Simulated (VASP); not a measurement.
Here is a VASP 6.6.1 calculation.

File INCAR:

```
PREC     = Accurate       # precision mode
ENCUT    = 400            # plane-wave cutoff, eV
EDIFF    = 1E-6           # SCF threshold, eV
ISMEAR   = 0              # smearing method
SIGMA    = 0.1            # smearing width, eV
LREAL    = False          # projectors in reciprocal space
LASPH    = True           # aspherical terms in the spheres
NELM     = 120            # most SCF steps
ALGO     = Normal         # electronic algorithm
ISIF     = 2              # what is computed and relaxed
LWAVE    = False          # write WAVECAR
LCHARG   = False          # write CHGCAR
LDIPOL   = True         
IDIPOL   = 3            
DIPOL    = 0.5 0.5 0.527
GGA      = PE             # functional
IVDW     = 12             # dispersion correction
NBANDS   = 20             # bands
GGA_COMPAT= False        
NELMDL   = -8
```

KPOINTS

```
Automatic mesh
0
Gamma
  12 12 1
```

File POSCAR:

```
WSe2
1.0
    3.2272148145      0.0000000000      0.0000000000
   -1.6136074073      2.7948500129      0.0000000000
    0.0000000000      0.0000000000     24.0544432358
W Se
1 2
Direct
    0.6666666667      1.3333333333      0.5267254928
    0.3333333333      0.6666666667      0.5967480974
    0.3333333333      0.6666666667      0.4567028882
```

Potentials or basis: VASP PAW PBE potentials, release 64 (W_sv, Se).

Launch:

```console
$ cat potpaw_PBE.64/W_sv/POTCAR potpaw_PBE.64/Se/POTCAR > POTCAR
$ mpirun -np 1 vasp_std > vasp.out
```

Q: Estimate the dispersion energy per atom.

A: -0.350 eV.

Q: Predict the largest force.

A: 0.463 eV/Å.

Forces in eV/Å, atoms in the order of the input:
```
W    0.000  0.000  0.000
Se   0.000  0.000  0.463
Se   0.000  0.000 -0.463
```

The PBE+D3(BJ) single point behind this (3 atoms in its input) took 2.4 min (wall time) on one MPI rank of AMD EPYC 7R43 (Zen 3). The host was shared with other jobs, which can slow a run.
